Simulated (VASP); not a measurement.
# ZnS (F-43m) in VASP: notebook, part 2 of 2

VASP 6.6.1.

### 3 Single point, r2SCAN

POSCAR

```
ZnS
1.0
    2.6781340000     -2.6781340000      0.0000000000
    0.0000000000      0.0000000000      5.3562680000
   -2.6781340000     -2.6781340000      0.0000000000
Zn S
2 2
Direct
    0.0000000000      0.0000000000      0.0000000000
    0.5000000000      0.5000000000      0.5000000000
    0.0000000000      0.2500000000      0.5000000000
    0.5000000000      0.7500000000      0.0000000000
```

INCAR.step1

```
SYSTEM = ZnS
PREC = Accurate
ENCUT = 440
ISMEAR = -1
SIGMA = 0.05
LREAL = .False.
LASPH = .True.
NELM = 120
NBANDS = 26
GGA = PE
ALGO = Normal
EDIFF = 1E-5
LWAVE = .True.
LCHARG = .False.
GGA_COMPAT = .False.
```

INCAR.step2

```
SYSTEM = ZnS
PREC = Accurate
ENCUT = 440
EDIFF = 1E-6
ISMEAR = -1
SIGMA = 0.05
LREAL = .False.
LASPH = .True.
NELM = 120
ALGO = Normal
ISIF = 2
LWAVE = .False.
LCHARG = .False.
METAGGA = R2SCAN
LMIXTAU = .True.
NBANDS = 26
ISTART = 1
GGA_COMPAT = .False.
```

KPOINTS

```
regular mesh
0
Gamma
  4 3 4
  0 0 0
```

Potentials or basis: VASP PAW PBE potentials, release 64 (Zn, S).

On the command line:

```sh
$ cat potpaw_PBE.64/Zn/POTCAR potpaw_PBE.64/S/POTCAR > POTCAR
$ cp INCAR.step1 INCAR
$ mpirun -np 1 vasp_std > vasp.out
$ cp INCAR.step2 INCAR
$ mpirun -np 1 vasp_std > vasp.out
```

OUTCAR:

```text
SYSTEM = ZnS
   PREC = Accurate
   ENCUT = 440
   EDIFF = 1E-6
   ISMEAR = -1
   LREAL = .False.
   LASPH = .True.
   NELM = 120
   ISIF = 2
   METAGGA = R2SCAN
   ISTART = 1

 ion  position               nearest neighbor table
   1  0.000  0.000  0.000-   3 2.32   4 2.32   3 2.32   4 2.32
   2  0.500  0.500  0.500-   3 2.32   4 2.32   4 2.32   3 2.32
   3  0.000  0.250  0.500-   1 2.32   2 2.32   1 2.32   2 2.32
   4  0.500  0.750  0.000-   1 2.32   2 2.32   2 2.32   1 2.32

  LATTYP: Found a simple tetragonal cell.
 ALAT       =     3.7874534247
 C/A-ratio  =     1.4142135624

  Lattice vectors:

 A1 = (  -2.6781340000,   2.6781340000,   0.0000000000)
 A2 = (  -2.6781340000,  -2.6781340000,   0.0000000000)
 A3 = (   0.0000000000,   0.0000000000,   5.3562680000)

Analysis of symmetry for initial positions (statically):
=====================================================================
 Subroutine PRICEL returns following result:

  LATTYP: Found a face centered cubic cell.
 ALAT       =     5.3562680000

  Lattice vectors:

 A1 = (  -2.6781340000,   0.0000000000,   2.6781340000)
 A2 = (  -2.6781340000,  -2.6781340000,   0.0000000000)
 A3 = (   0.0000000000,  -2.6781340000,   2.6781340000)

   2 primitive cells build up your supercell.

 Routine SETGRP: Setting up the symmetry group for a
 simple tetragonal supercell.

 Subroutine GETGRP returns: Found  8 space group operations
 (whereof  8 operations were pure point group operations)
 out of a pool of 16 trial point group operations.

The static configuration has the point symmetry D_2d.

Analysis of symmetry for dynamics (positions and initial velocities):
=====================================================================
 Subroutine PRICEL returns following result:

  LATTYP: Found a face centered cubic cell.
 ALAT       =     5.3562680000

  Lattice vectors:

 A1 = (  -2.6781340000,   0.0000000000,   2.6781340000)
 A2 = (  -2.6781340000,  -2.6781340000,   0.0000000000)
 A3 = (   0.0000000000,  -2.6781340000,   2.6781340000)

   2 primitive cells build up your supercell.

 Routine SETGRP: Setting up the symmetry group for a
 simple tetragonal supercell.

 Subroutine GETGRP returns: Found  8 space group operations
 (whereof  8 operations were pure point group operations)
 out of a pool of 16 trial point group operations.

The dynamic configuration has the point symmetry D_2d.

 Subroutine INISYM returns: Found  8 space group operations
 (whereof  8 operations are pure point group operations),
 and found     2 'primitive' translations

----------------------------------------------------------------------------------------

                                     Primitive cell

  volume of cell :      38.4173

  direct lattice vectors                    reciprocal lattice vectors
    -2.678134000  0.000000000  2.678134000    -0.186697156  0.186697156  0.186697156
    -2.678134000 -2.678134000  0.000000000    -0.186697156 -0.186697156 -0.186697156
     0.000000000 -2.678134000  2.678134000     0.186697156 -0.186697156  0.186697156

[... 32 lines left out ...]

 Subroutine IBZKPT returns following result:
 ===========================================

 Found     12 irreducible k-points:

 Following reciprocal coordinates:
            Coordinates               Weight
  0.000000  0.000000  0.000000      1.000000
  0.250000  0.000000  0.000000      4.000000
  0.500000  0.000000  0.000000      2.000000
  0.000000  0.333333  0.000000      2.000000
  0.250000  0.333333  0.000000      8.000000
  0.500000  0.333333  0.000000      4.000000
  0.250000  0.000000  0.250000      4.000000
  0.500000  0.000000  0.250000      4.000000
  0.250000  0.333333  0.250000      8.000000
  0.500000  0.333333  0.250000      8.000000
  0.500000  0.000000  0.500000      1.000000
  0.500000  0.333333  0.500000      2.000000
   k-points           NKPTS =     12   k-points in BZ     NKDIM =     12   number of bands    NBANDS=     26
   number of dos      NEDOS =    301   number of ions     NIONS =      4
   total plane-waves  NPLWV =  31360
   dimension x,y,z NGX =    28 NGY =   40 NGZ =   28
   dimension x,y,z NGXF=    56 NGYF=   80 NGZF=   56
   ions per type =               2   2
   NGX,Y,Z   is equivalent  to a cutoff of  12.29, 12.42, 12.29 a.u.
   NGXF,Y,Z  is equivalent  to a cutoff of  24.58, 24.83, 24.58 a.u.
 SYSTEM =  ZnS
   PREC   = accura    normal or accurate (medium, high low for compatibility)
   ISTART =      1    job   : 0-new  1-cont  2-samecut
   ICHARG =      0    charge: 1-file 2-atom 10-const
   ISPIN  =      1    spin polarized calculation?
   LNONCOLLINEAR =      F non collinear calculations
   LSORBIT =      F    spin-orbit coupling
   LASPH  =      T    aspherical Exc in radial PAW
   ENCUT  =  440.0 eV  32.34 Ry    5.69 a.u.   6.48  9.16  6.48*2*pi/ulx,y,z
   NELM   =    120;   NELMIN=  2; NELMDL=  0     # of ELM steps
   EDIFF  = 0.1E-05   stopping-criterion for ELM
   LREAL  =      F    real-space projection
   EDIFFG = 0.1E-04   stopping-criterion for IOM
   NSW    =      0    number of steps for IOM
   IBRION =     -1    ionic relax: 0-MD 1-quasi-New 2-CG
   NFREE  =      0    steps in history (QN), initial steepest desc. (CG)
   ISIF   =      2    stress and relaxation
   ISYM   =      2    0-nonsym 1-usesym 2-fastsym
   POTIM  = 0.5000    time-step for ionic-motion
   TEBEG  =    0.0;   TEEND  =   0.0 temperature during run
   PSTRESS=    0.0 pullay stress
   NELECT =      36.0000    total number of electrons
   NUPDOWN=      -1.0000    fix difference up-down
   EMIN   =  10.00;   EMAX   =-10.00  energy-range for DOS
   EFERMI =   0.00;   METHOD = LEGACY
   ISMEAR =    -1;   SIGMA  =   0.05  broadening in eV -4-tet -1-fermi 0-gaus
   EFERMI_NEDOS =   21; number of points for ismear=-14 and -15
   IALGO  =     38    algorithm
   IMIX   =      4    mixing-type and parameters
     AMIX     =   0.40;   BMIX     =  1.00
     AMIX_MAG =   1.60;   BMIX_MAG =  1.00
  volume/ion in A,a.u.               =      19.21       129.63
  Fermi-wavevector in a.u.,A,eV,Ry     =   1.271520  2.402825 21.997415  1.616764
  Thomas-Fermi vector in A             =   2.404449
   LORBIT       =      0    0 simple, 1 ext, 2 COOP (PROOUT), +10 PAW based schemes
   METAGGA = R2SCAN    functional components
   LHFCALC =     F    Hartree Fock is set to
   AEXX    =    0.0000 exact exchange contribution
   IVDW    =     0    specifies the selected vdW correction
   LEPSILON=     F    determine dielectric tensor
   LRPA    =     F    only Hartree local field effects (RPA)
 non-spin polarized calculation
  energy-cutoff  :      440.00
  volume of cell :       76.83
 maximum number of plane-waves:      1618
 NGX is ok and might be reduce to    28

 number of electron      36.0000034 magnetization

 Free energy of the ion-electron system (eV)
  ---------------------------------------------------
  ext. energy  EPLUGINS =         0.00000000
  ---------------------------------------------------
  free energy    TOTEN  =       -37.69077286 eV

  energy without entropy =      -37.69077286  energy(sigma->0) =      -37.69077286

 E-fermi :   3.2387     XC(G=0): -10.4170

 val. band max:        2.0923497048   @ k =   0.0000   0.0000   0.0000
 cond. band min:       4.8894550661   @ k =   0.0000   0.0000   0.0000
 fundamental gap:      2.7971053613
 Fermi energy:         3.2386936731

 k-point     1 :       0.0000    0.0000    0.0000
  band No.  band energies     occupation
      1     -11.7780      2.00000
      2     -10.4444      2.00000
      3      -4.5484      2.00000
      4      -4.5244      2.00000
      5      -4.5244      2.00000
      6      -4.5216      2.00000
[... 337 lines left out ...]
     25      11.8027      0.00000
     26      11.8027      0.00000

------------------------ aborting loop because EDIFF is reached ----------------------------------------

  FORCE on cell =-STRESS in cart. coord.  units (eV):
  Direction    XX          YY          ZZ          XY          YZ          ZX
  --------------------------------------------------------------------------------------
  -------------------------------------------------------------------------------------
  Total        0.7702676      0.7702676      0.6140901      0.0000000     -0.0000000      0.0000000
  in kB       16.0618416     16.0618416     12.8051824      0.0000000     -0.0000000      0.0000000
  external PRESSURE =      14.9762885 kB  Pullay stress =       0.0000000 kB

 VOLUME and BASIS-vectors are now :
 -----------------------------------------------------------------------------
  energy-cutoff  :      440.00
  volume of cell :       76.83
      direct lattice vectors                 reciprocal lattice vectors
     2.678134000 -2.678134000  0.000000000     0.186697156 -0.186697156  0.000000000
     0.000000000  0.000000000  5.356268000     0.000000000  0.000000000  0.186697156
    -2.678134000 -2.678134000  0.000000000    -0.186697156 -0.186697156  0.000000000

 POSITION                                       TOTAL-FORCE (eV/Angst)
 -----------------------------------------------------------------------------------
      0.00000      0.00000      0.00000         0.000000     -0.000000     -0.000000
      0.00000     -2.67813      2.67813        -0.000000     -0.000000     -0.000000
     -1.33907     -1.33907      1.33907         0.000000      0.000000      0.000000
      1.33907     -1.33907      4.01720         0.000000      0.000000      0.000000
 -----------------------------------------------------------------------------------
    total drift:                               -0.000000     -0.000000     -0.000001

  FREE ENERGIE OF THE ION-ELECTRON SYSTEM (eV)
  ---------------------------------------------------
  free  energy   TOTEN  =       -37.6907728626 eV

  energy  without entropy=      -37.6907728626  energy(sigma->0) =      -37.69077286
```

Run time: 44 s. Hardware: 1 thread of Intel Xeon 8481C, shared host; peak memory 0.18 GiB.

Results:

```yaml
Free_energy: -37.6908 eV
Pressure: 1.5 GPa
Band_gap_on_the_k_mesh: 2.80 eV
```

Levels at points of the mesh, in eV from the valence-band top:
```csv
k point,band 16,band 17,band 18,band 19,band 20,band 21
"(0.00, 0.00, 0.00)",0.00,0.00,0.00,2.80,3.66,4.47
"(0.50, 0.00, 0.00)",-2.67,-0.97,-0.97,5.44,5.44,7.17
"(0.50, 0.00, 0.50)",-2.38,-2.38,-2.38,3.66,3.66,4.47
```

Caveat: the PAW data sets were made with another functional, which shifts forces and pressure a little.
